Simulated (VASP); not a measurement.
Set up this calculation in VASP 6.6.1, as the native input.

| Property | Result |
| --- | --- |
| Task | single point |
| Functional | PBE |
| Potentials or basis | VASP PAW PBE potentials, release 64 (B, As) |
| Cutoff | 500 eV |
| k mesh | 3 × 3 × 4 |
| Occupations | gaussian, width 0.2 eV |
| Spin | no spin polarisation |
| Dipole correction | no |
| Further INCAR settings | ALGO = Normal; EDIFF = 1e-06; NBANDS = 27 |

The structure of B3As5 lies in POSCAR:

```
B3As5
1.0
    7.5564299061      0.0000000000      0.0000000000
    0.0000000000      7.5564299061      0.0000000000
    0.0000000000      0.0000000000      3.1458482860
B As
3 5
Direct
    0.0000000000      0.5000000000      0.5000000000
    0.5000000000      0.0000000000      0.5000000000
    0.5000000000      0.5000000000      0.0000000000
    0.6841619612      0.0000000000      0.0000000000
    0.3158380388      0.0000000000      0.0000000000
    0.0000000000      0.6841619612      0.0000000000
    0.0000000000      0.3158380388      0.0000000000
    0.0000000000      0.0000000000      0.5000000000
```

The cell was generated, and may not be a known phase.

These files were run (other wordings do the same):

INCAR

```
  PREC = Accurate
  ENCUT = 500
  EDIFF = 1E-6
  ISMEAR = 0
  SIGMA = 0.2
  LREAL = False
  LASPH = True
  NELM = 120
  ALGO = Normal
  ISIF = 2
  LWAVE = False
  LCHARG = False
  GGA = PE
  NBANDS = 27
  GGA_COMPAT = False
```

KPOINTS

```
regular mesh
0
Gamma
  3 3 4
```

Potentials or basis: VASP PAW PBE potentials, release 64 (B, As).

Run with:

```sh
$ cat potpaw_PBE.64/B/POTCAR potpaw_PBE.64/As/POTCAR > POTCAR
$ mpirun -np 1 vasp_std > vasp.out
```

Results of the run:

The pressure is 0.3 GPa. The largest force is 0.005 eV/Å. The band gap on the k mesh is zero (bands 17 and 18 overlap by 0.86 eV).

Caveat: the k points lie up to 0.50 Å⁻¹ apart, too coarse for converged energies and pressures of a metal.

Wall time 54 s on 1 thread of Intel Xeon 8481C, on a shared host, peak memory 0.26 GiB.
